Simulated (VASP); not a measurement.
# NaCl in VASP: a series of runs

The runs below take NaCl through single point, with HSE06.

All numbers are computed with VASP 6.6.1; they aren't measurements. Logs are shortened: lines on timing, memory, paths and dates and some standing lists are left out, and cuts for length are marked.

**1. The cell of the first run**

The structure is cubic, space group Fm-3m (No. 225). The conventional cell has a = 5.789 Å, b = 5.789 Å, c = 5.789 Å, α = 90.00°, β = 90.00°, γ = 90.00°. Na (site symmetry m-3m) has 6 Cl at 2.89 Å within 3.8 Å. Cl (site symmetry m-3m) has 6 Na at 2.89 Å within 3.8 Å.

**2. Single point, HSE06 (strain +3.3%)**

The input, POSCAR:

```
NaCl
1.0
    0.0000000000      2.8946615705      2.8946615705
    2.8946615705      0.0000000000      2.8946615705
    2.8946615705      2.8946615705      0.0000000000
Na Cl
1 1
Direct
    0.0000000000      0.0000000000      0.0000000000
    0.5000000000      0.5000000000      0.5000000000
```

The input, INCAR.step1:

```
SYSTEM = NaCl
PREC = Accurate
ENCUT = 400
EDIFF = 1E-5
ISMEAR = 0
SIGMA = 0.01
LREAL = .False.
LASPH = .True.
NELM = 120
ALGO = Normal
ISIF = 2
LWAVE = .True.
LCHARG = .False.
GGA = PE
NBANDS = 14
GGA_COMPAT = .False.
```

The input, INCAR.step2:

```
SYSTEM = NaCl
PREC = Accurate
ENCUT = 400
EDIFF = 1E-6
ISMEAR = 0
SIGMA = 0.01
LREAL = .False.
LASPH = .True.
NELM = 120
ALGO = Normal
ISIF = 2
LWAVE = .False.
LCHARG = .False.
GGA = PE
LHFCALC = .True.
HFSCREEN = 0.2079
PRECFOCK = Normal
ISTART = 1
NBANDS = 14
GGA_COMPAT = .False.
```

The input, KPOINTS:

```
regular mesh
0
Gamma
  6 6 6
  0 0 0
```

Potentials or basis: VASP PAW PBE potentials, release 64 (Na_pv, Cl).

Started as:

```
$ cat potpaw_PBE.64/Na_pv/POTCAR potpaw_PBE.64/Cl/POTCAR > POTCAR
$ cp INCAR.step1 INCAR
$ mpirun -np 1 vasp_std > vasp.out
$ cp INCAR.step2 INCAR
$ mpirun -np 1 vasp_std > vasp.out
```

OUTCAR:

```text
SYSTEM = NaCl
   PREC = Accurate
   ENCUT = 400
   EDIFF = 1E-6
   ISMEAR = 0
   LREAL = .False.
   LASPH = .True.
   NELM = 120
   ISIF = 2
   GGA = PE
   LHFCALC = .True.
   HFSCREEN = 0.2079
   PRECFOCK = Normal
   ISTART = 1

 ion  position               nearest neighbor table
   1  0.000  0.000  0.000-
   2  0.500  0.500  0.500-

  LATTYP: Found a face centered cubic cell.
 ALAT       =     5.7893231410

  Lattice vectors:

 A1 = (   0.0000000000,   2.8946615705,   2.8946615705)
 A2 = (   2.8946615705,   0.0000000000,   2.8946615705)
 A3 = (   2.8946615705,   2.8946615705,   0.0000000000)

Analysis of symmetry for initial positions (statically):
=====================================================================
 Subroutine PRICEL returns:
 Original cell was already a primitive cell.

 Routine SETGRP: Setting up the symmetry group for a
 face centered cubic supercell.

 Subroutine GETGRP returns: Found 48 space group operations
 (whereof 48 operations were pure point group operations)
 out of a pool of 48 trial point group operations.

The static configuration has the point symmetry O_h .

Analysis of symmetry for dynamics (positions and initial velocities):
=====================================================================
 Subroutine PRICEL returns:
 Original cell was already a primitive cell.

 Routine SETGRP: Setting up the symmetry group for a
 face centered cubic supercell.

 Subroutine GETGRP returns: Found 48 space group operations
 (whereof 48 operations were pure point group operations)
 out of a pool of 48 trial point group operations.

The dynamic configuration has the point symmetry O_h .

 Subroutine INISYM returns: Found 48 space group operations
 (whereof 48 operations are pure point group operations),
 and found     1 'primitive' translations

----------------------------------------------------------------------------------------

                                     Primitive cell

  volume of cell :      48.5091

  direct lattice vectors                    reciprocal lattice vectors
     0.000000000  2.894661570  2.894661570    -0.172731764  0.172731764  0.172731764
     2.894661570  0.000000000  2.894661570     0.172731764 -0.172731764  0.172731764
     2.894661570  2.894661570  0.000000000     0.172731764  0.172731764 -0.172731764

  length of vectors
     4.093669651  4.093669651  4.093669651     0.299180192  0.299180192  0.299180192

  position of ions in fractional coordinates (direct lattice)
     0.000000000  0.000000000  0.000000000
     0.500000000  0.500000000  0.500000000

  ion indices of the primitive-cell ions
   primitive index   ion index
                 1           1
                 2           2

----------------------------------------------------------------------------------------

 KPOINTS: regular mesh

Automatic generation of k-mesh.
 Grid dimensions read from file:
 generate k-points for:    6    6    6

 Generating k-lattice:

  Cartesian coordinates                     Fractional coordinates (reciprocal lattice)
    -0.028788627  0.028788627  0.028788627     0.166666667  0.000000000  0.000000000
     0.028788627 -0.028788627  0.028788627     0.000000000  0.166666667  0.000000000
     0.028788627  0.028788627 -0.028788627     0.000000000  0.000000000  0.166666667

  Length of vectors
     0.049863365  0.049863365  0.049863365

  Shift w.r.t. Gamma in fractional coordinates (k-lattice)
     0.000000000  0.000000000  0.000000000

 Subroutine IBZKPT returns following result:
 ===========================================

 Found     16 irreducible k-points:

 Following reciprocal coordinates:
            Coordinates               Weight
  0.000000  0.000000  0.000000      1.000000
  0.166667  0.000000  0.000000      8.000000
  0.333333  0.000000  0.000000      8.000000
  0.500000  0.000000  0.000000      4.000000
  0.166667  0.166667  0.000000      6.000000
  0.333333  0.166667  0.000000     24.000000
[... 8 lines left out ...]
 -0.333333  0.333333  0.166667     24.000000
 -0.333333  0.500000  0.166667     12.000000
   k-points           NKPTS =     16   k-points in BZ     NKDIM =    216   number of bands    NBANDS=     14
   number of dos      NEDOS =    301   number of ions     NIONS =      2
   total plane-waves  NPLWV =  21952
   dimension x,y,z NGX =    28 NGY =   28 NGZ =   28
   dimension x,y,z NGXF=    56 NGYF=   56 NGZF=   56
   ions per type =               1   1
   NGX,Y,Z   is equivalent  to a cutoff of  11.37, 11.37, 11.37 a.u.
   NGXF,Y,Z  is equivalent  to a cutoff of  22.74, 22.74, 22.74 a.u.
 SYSTEM =  NaCl
   PREC   = accura    normal or accurate (medium, high low for compatibility)
   ISTART =      1    job   : 0-new  1-cont  2-samecut
   ICHARG =      0    charge: 1-file 2-atom 10-const
   ISPIN  =      1    spin polarized calculation?
   LNONCOLLINEAR =      F non collinear calculations
   LSORBIT =      F    spin-orbit coupling
   LASPH  =      T    aspherical Exc in radial PAW
   ENCUT  =  400.0 eV  29.40 Ry    5.42 a.u.   6.68  6.68  6.68*2*pi/ulx,y,z
   NELM   =    120;   NELMIN=  2; NELMDL=  0     # of ELM steps
   EDIFF  = 0.1E-05   stopping-criterion for ELM
   LREAL  =      F    real-space projection
   EDIFFG = 0.1E-04   stopping-criterion for IOM
   NSW    =      0    number of steps for IOM
   IBRION =     -1    ionic relax: 0-MD 1-quasi-New 2-CG
   NFREE  =      0    steps in history (QN), initial steepest desc. (CG)
   ISIF   =      2    stress and relaxation
   ISYM   =      3    0-nonsym 1-usesym 2-fastsym
   POTIM  = 0.5000    time-step for ionic-motion
   TEBEG  =    0.0;   TEEND  =   0.0 temperature during run
   PSTRESS=    0.0 pullay stress
   NELECT =      14.0000    total number of electrons
   NUPDOWN=      -1.0000    fix difference up-down
   EMIN   =  10.00;   EMAX   =-10.00  energy-range for DOS
   EFERMI =   0.00;   METHOD = LEGACY
   ISMEAR =     0;   SIGMA  =   0.01  broadening in eV -4-tet -1-fermi 0-gaus
   EFERMI_NEDOS =   21; number of points for ismear=-14 and -15
   IALGO  =     38    algorithm
   IMIX   =      1    mixing-type and parameters
     AMIX     =   0.40;   BMIX     =  1.00
     AMIX_MAG =   1.60;   BMIX_MAG =  1.00
  volume/ion in A,a.u.               =      24.25       163.68
  Fermi-wavevector in a.u.,A,eV,Ry     =   1.081873  2.044444 15.924935  1.170450
  Thomas-Fermi vector in A             =   2.217901
   LORBIT       =      0    0 simple, 1 ext, 2 COOP (PROOUT), +10 PAW based schemes
   GGA     = PE    functional components
   LHFCALC =     T    Hartree Fock is set to
   PRECFOCK=normal    Normal, Fast or Accurate (Low or Medium for compatibility)
   ENCUT4O =  -1.0   cutoff for four orbital integrals eV
   NKREDX  =     1    reduce k-point grid by
   NKREDY  =     1    reduce k-point grid by
   NKREDZ  =     1    reduce k-point grid by
   AEXX    =    0.2500 exact exchange contribution
   HFSCREEN=    0.2079 screening length (either q_TF or 0.3 A-1)
   HFSCREENC=   0.2079 screening length for correlation (either q_TF or 0.3 A-1)
   ENCUTFOCK=  -1.0 apply spherical cutoff to Coloumb kernel
   IVDW    =     0    specifies the selected vdW correction
   LEPSILON=     F    determine dielectric tensor
   LRPA    =     F    only Hartree local field effects (RPA)
 non-spin polarized calculation
 Gauss-broadening in eV      SIGMA  =   0.01
  energy-cutoff  :      400.00
  volume of cell :       48.51
 maximum number of plane-waves:       899
  NGX = 24; NGY = 24; NGZ = 24

 number of electron      13.9999998 magnetization

 Free energy of the ion-electron system (eV)
  ---------------------------------------------------
  ext. energy  EPLUGINS =         0.00000000
  ---------------------------------------------------
  free energy    TOTEN  =        -7.86256796 eV

  energy without entropy =       -7.86256796  energy(sigma->0) =       -7.86256796

 E-fermi :  -2.0408     XC(G=0):  -6.5394

 val. band max:       -2.1469894168   @ k =   0.0000   0.0000   0.0000
 cond. band min:       4.0141925465   @ k =   0.0000   0.0000   0.0000
 fundamental gap:      6.1611819633
 Fermi energy:        -2.0407579352

 k-point     1 :       0.0000    0.0000    0.0000
  band No.  band energies     occupation
      1     -25.1970      2.00000
      2     -25.1970      2.00000
      3     -25.1970      2.00000
      4     -15.8236      2.00000
      5      -2.1470      2.00000
      6      -2.1470      2.00000
      7      -2.1470      2.00000
      8       4.0142      0.00000
      9      10.3502      0.00000
     10      10.3502      0.00000
     11      10.3502      0.00000
     12      12.5764      0.00000
     13      12.5764      0.00000
     14      13.7595      0.00000

 k-point     2 :       0.1667    0.0000    0.0000
  band No.  band energies     occupation
      1     -25.2018      2.00000
      2     -25.1973      2.00000
      3     -25.1973      2.00000
      4     -15.7545      2.00000
      5      -2.6909      2.00000
      6      -2.2095      2.00000
      7      -2.2095      2.00000
      8       4.7932      0.00000
      9       9.4843      0.00000
     10      10.6117      0.00000
     11      10.6117      0.00000
     12      12.1822      0.00000
     13      12.1822      0.00000
     14      14.7728      0.00000

 k-point     3 :       0.3333    0.0000    0.0000
  band No.  band energies     occupation
      1     -25.2107      2.00000
      2     -25.1978      2.00000
      3     -25.1978      2.00000
      4     -15.6112      2.00000
      5      -3.5685      2.00000
      6      -2.3299      2.00000
      7      -2.3299      2.00000
      8       5.9963      0.00000
      9       9.0496      0.00000
     10      10.3717      0.00000
     11      10.3717      0.00000
     12      13.2386      0.00000
     13      13.2386      0.00000
     14      14.0673      0.00000
[... 188 lines left out ...]
 k-point    15 :      -0.3333    0.3333    0.1667
  band No.  band energies     occupation
      1     -25.2097      2.00000
      2     -25.2041      2.00000
      3     -25.2007      2.00000
      4     -15.4908      2.00000
      5      -3.5176      2.00000
      6      -3.0611      2.00000
      7      -2.6384      2.00000
      8       7.9330      0.00000
      9       8.1672      0.00000
     10       8.9960      0.00000
     11      10.9137      0.00000
     12      13.2816      0.00000
     13      14.6208      0.00000
     14      15.8642      0.00000

 k-point    16 :      -0.3333    0.5000    0.1667
  band No.  band energies     occupation
      1     -25.2080      2.00000
      2     -25.2042      2.00000
      3     -25.2030      2.00000
      4     -15.4781      2.00000
      5      -3.4940      2.00000
      6      -2.9990      2.00000
      7      -2.8087      2.00000
      8       7.4106      0.00000
      9       8.0266      0.00000
     10       9.4568      0.00000
     11      11.0499      0.00000
     12      14.0605      0.00000
     13      15.3263      0.00000
     14      15.4067      0.00000

------------------------ aborting loop because EDIFF is reached ----------------------------------------

  FORCE on cell =-STRESS in cart. coord.  units (eV):
  Direction    XX          YY          ZZ          XY          YZ          ZX
  --------------------------------------------------------------------------------------
  -------------------------------------------------------------------------------------
  Total       -0.5012782     -0.5012782     -0.5012782      0.0000000      0.0000000      0.0000000
  in kB      -16.5564044    -16.5564044    -16.5564044      0.0000000      0.0000000      0.0000000
  external PRESSURE =     -16.5564044 kB  Pullay stress =       0.0000000 kB

 VOLUME and BASIS-vectors are now :
 -----------------------------------------------------------------------------
  energy-cutoff  :      400.00
  volume of cell :       48.51
      direct lattice vectors                 reciprocal lattice vectors
     0.000000000  2.894661570  2.894661570    -0.172731764  0.172731764  0.172731764
     2.894661570  0.000000000  2.894661570     0.172731764 -0.172731764  0.172731764
     2.894661570  2.894661570  0.000000000     0.172731764  0.172731764 -0.172731764

 POSITION                                       TOTAL-FORCE (eV/Angst)
 -----------------------------------------------------------------------------------
      0.00000      0.00000      0.00000         0.000000      0.000000      0.000000
      2.89466      2.89466      2.89466        -0.000000     -0.000000     -0.000000
 -----------------------------------------------------------------------------------
    total drift:                                0.000000      0.000000      0.000000

  FREE ENERGIE OF THE ION-ELECTRON SYSTEM (eV)
  ---------------------------------------------------
  free  energy   TOTEN  =        -7.8625679562 eV

  energy  without entropy=       -7.8625679562  energy(sigma->0) =       -7.86256796
```

Wall time 13 min (1 thread of Intel Xeon Platinum 8488C (Sapphire Rapids), shared host); peak memory 0.26 GiB.

Results:

```yaml
Free_energy: -7.8626 eV
Pressure: -1.7 GPa
Band_gap_on_the_k_mesh: 6.16 eV
```

Levels at points of the mesh, in eV from the valence-band top:
| k point | band 3 | band 4 | band 5 | band 6 | band 7 | band 8 | band 9 | band 10 | band 11 | band 12 |
| --- | --- | --- | --- | --- | --- | --- | --- | --- | --- | --- |
| (0.00, 0.00, 0.00) | -23.05 | -13.68 | 0.00 | 0.00 | 0.00 | 6.16 | 12.50 | 12.50 | 12.50 | 14.72 |
| (0.50, 0.00, 0.00) | -23.05 | -13.39 | -1.80 | -0.24 | -0.24 | 8.46 | 11.57 | 12.27 | 12.27 | 16.00 |
| (0.50, 0.50, 0.00) | -23.06 | -13.34 | -1.57 | -0.57 | -0.57 | 8.73 | 9.44 | 12.30 | 15.74 | 15.74 |

Caveat: the cell differs from its parent crystal (strain +3.3%); the PAW data sets were made with another functional, which shifts forces and pressure a little.

**3. Single point, HSE06 (uniaxial x strain -3.1%)**

The input, POSCAR:

```
NaCl
1.0
    0.0000000000      2.8027319622      2.8027319622
    2.7166880909      0.0000000000      2.8027319622
    2.7166880909      2.8027319622      0.0000000000
Na Cl
1 1
Direct
    0.0000000000      0.0000000000      0.0000000000
    0.5000000000      0.5000000000      0.5000000000
```

The input, INCAR.step1:

```
SYSTEM = NaCl
  ALGO = Normal
  EDIFF = 1E-5
  ENCUT = 400
  GGA = PE
  GGA_COMPAT = .False.
  ISIF = 2
  ISMEAR = 0
  LASPH = .True.
  LREAL = .False.
  LWAVE = .True.
  NBANDS = 14
  NELM = 120
  PREC = Accurate
  SIGMA = 0.01
```

The input, INCAR.step2:

```
SYSTEM = NaCl
  ALGO = Normal
  EDIFF = 1E-6
  ENCUT = 400
  GGA = PE
  GGA_COMPAT = .False.
  HFSCREEN = 0.2079
  ISIF = 2
  ISMEAR = 0
  ISTART = 1
  LASPH = .True.
  LCHARG = .True.
  LELF = .True.
  LHFCALC = .True.
  LREAL = .False.
  LVHAR = .True.
  LWAVE = .False.
  NBANDS = 14
  NELM = 120
  PREC = Accurate
  PRECFOCK = Normal
  SIGMA = 0.01
```

The input, KPOINTS:

```
k-points
0
Gamma
  6 6 6
  0 0 0
```

Potentials or basis: VASP PAW PBE potentials, release 64 (Na_pv, Cl).

Started as:

```
$ cat potpaw_PBE.64/Na_pv/POTCAR potpaw_PBE.64/Cl/POTCAR > POTCAR
$ cp INCAR.step1 INCAR
$ mpirun -np 1 vasp_std > vasp.out
$ cp INCAR.step2 INCAR
$ mpirun -np 1 vasp_std > vasp.out
```

OUTCAR:

```text
SYSTEM = NaCl
   EDIFF = 1E-6
   ENCUT = 400
   GGA = PE
   HFSCREEN = 0.2079
   ISIF = 2
   ISMEAR = 0
   ISTART = 1
   LASPH = .True.
   LHFCALC = .True.
   LREAL = .False.
   NELM = 120
   PREC = Accurate
   PRECFOCK = Normal

 ion  position               nearest neighbor table
   1  0.000  0.000  0.000-   2 2.72   2 2.72
   2  0.500  0.500  0.500-   1 2.72   1 2.72

  LATTYP: Found a body centered tetragonal cell.
 ALAT       =     3.9636615526
 C/A-ratio  =     1.3707972060

  Lattice vectors:

 A1 = (  -2.7166880909,   0.0000000000,  -2.8027319622)
 A2 = (  -2.7166880909,   0.0000000000,   2.8027319622)
 A3 = (   2.7166880909,   2.8027319622,   0.0000000000)

Analysis of symmetry for initial positions (statically):
=====================================================================
 Subroutine PRICEL returns:
 Original cell was already a primitive cell.

 Routine SETGRP: Setting up the symmetry group for a
 body centered tetragonal supercell.

 Subroutine GETGRP returns: Found 16 space group operations
 (whereof 16 operations were pure point group operations)
[... 185 lines left out ...]
      4     -15.4099      2.00000
      5      -1.4510      2.00000
      6      -1.4221      2.00000
      7      -1.4221      2.00000
      8       5.2508      0.00000
      9      11.1706      0.00000
     10      11.1706      0.00000
     11      11.4123      0.00000
     12      13.4314      0.00000
     13      13.8516      0.00000
     14      15.0564      0.00000
[... 377 lines left out ...]
      1     -24.2382      2.00000
      2     -24.2272      2.00000
      3     -24.2212      2.00000
      4     -14.9322      2.00000
      5      -3.1236      2.00000
      6      -2.5550      2.00000
      7      -2.0714      2.00000
      8       9.0801      0.00000
      9       9.4784      0.00000
     10      10.2258      0.00000
     11      12.3868      0.00000
     12      14.8061      0.00000
     13      16.3790      0.00000
     14      17.1330      0.00000

 [... further k-points ...]

------------------------ aborting loop because EDIFF is reached ----------------------------------------

  FORCE on cell =-STRESS in cart. coord.  units (eV):
  Direction    XX          YY          ZZ          XY          YZ          ZX
  --------------------------------------------------------------------------------------
  -------------------------------------------------------------------------------------
  Total        0.7268799      0.2532304      0.2532304      0.0000000      0.0000000      0.0000000
  in kB       27.2860307      9.5059045      9.5059045      0.0000000      0.0000000      0.0000000
  external PRESSURE =      15.4326133 kB  Pullay stress =       0.0000000 kB

 VOLUME and BASIS-vectors are now :
 -----------------------------------------------------------------------------
  energy-cutoff  :      400.00
  volume of cell :       42.68
      direct lattice vectors                 reciprocal lattice vectors
     0.000000000  2.802731962  2.802731962    -0.184047628  0.178397366  0.178397366
     2.716688091  0.000000000  2.802731962     0.184047628 -0.178397366  0.178397366
     2.716688091  2.802731962  0.000000000     0.184047628  0.178397366 -0.178397366

 POSITION                                       TOTAL-FORCE (eV/Angst)
 -----------------------------------------------------------------------------------
      0.00000      0.00000      0.00000         0.000000     -0.000000      0.000000
      2.71669      2.80273      2.80273        -0.000000      0.000000     -0.000000
 -----------------------------------------------------------------------------------
    total drift:                               -0.000014      0.000000      0.000007

  FREE ENERGIE OF THE ION-ELECTRON SYSTEM (eV)
  ---------------------------------------------------
  free  energy   TOTEN  =        -7.8609109172 eV

  energy  without entropy=       -7.8609109172  energy(sigma->0) =       -7.86091092
```

OUTCAR.step1:

```text
SYSTEM = NaCl
   EDIFF = 1E-5
   ENCUT = 400
   GGA = PE
   ISIF = 2
   ISMEAR = 0
[... 632 lines left out ...]
      0.00000      0.00000      0.00000         0.000000      0.000000     -0.000000
      2.71669      2.80273      2.80273         0.000000      0.000000      0.000000
 -----------------------------------------------------------------------------------
    total drift:                                0.000000      0.000000      0.000000

  FREE ENERGIE OF THE ION-ELECTRON SYSTEM (eV)
  ---------------------------------------------------
  free  energy   TOTEN  =        -6.7495907301 eV

  energy  without entropy=       -6.7495907301  energy(sigma->0) =       -6.74959073
```

It took 18 min on 1 thread of Intel Xeon Platinum 8488C (Sapphire Rapids), shared host; peak memory 0.26 GiB.

Results:

```
Free energy            : -7.8609 eV
Pressure               : 1.5 GPa
Band gap on the k mesh : 6.67 eV
```

Stress tensor (GPa, compression positive):
```
2.73 0.00 0.00
0.00 0.95 0.00
0.00 0.00 0.95
```

Caveat: the cell differs from its parent crystal (uniaxial x strain -3.1%); the PAW data sets were made with another functional, which shifts forces and pressure a little.
